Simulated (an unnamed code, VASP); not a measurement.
**One calculation of TiSe, two programs**

```xyz
2
Lattice="3.2036 0.0000 0.0000 0.0000 3.2036 0.0000 0.0000 0.0000 3.2036" Properties=species:S:1:pos:R:3 pbc="T T T"
Ti    0.0000    0.0000    0.0000
Se    1.6018    1.6018    1.6018
```

Change from the starting cell: species swapped into the InRh type (Pm-3m, No. 221).

Alike in both runs: functional PBE; k mesh 18 × 18 × 18; occupations gaussian, width 0.1 eV; no spin polarisation.

The unnamed code relaxed the structure, and its values are those at the end. VASP's run is a single point on that final structure, the one shown.

```csv
,VASP,unnamed code
version,VASP 6.6.1,unnamed code
potentials or method,"VASP PAW PBE potentials, release 64 (Ti_sv, Se), cutoff 520 eV","scalar-relativistic, plane waves, PAW"
valence electrons in the cell,18,28
```

```csv
,VASP,unnamed code,unnamed code less VASP
gap on the k mesh at the Fermi level (eV),none,none,-
pressure (GPa),0.1,0.0,-0.15
```

A gap of «none» marks a metal or a gap that the smearing closes. The functional is the same, so the differences come from potentials, cutoffs and numerics. VASP's potentials hold 18 valence electrons a cell and the unnamed code's 28, so a difference there can come from the potentials and not from the codes.

How long it took:

|  | unnamed code | VASP |
| --- | --- | --- |
| wall time | 33 s | not given |
| run on | 1 thread | 1 core |
| processor | Arm Neoverse V1 | Intel Xeon 8259CL |
| launch command | `dft run input.yaml --threads 1 --pin off --max-ram 2048MiB --backend cpu --events-out ev --progress --plain --runs-dir out` | `mpirun -np 1 vasp_std > vasp.out` |

Each run was timed once on a host shared with other jobs, which can slow it. The unnamed code's time covers its whole relaxation, of 4 steps. The unnamed code was a development build.
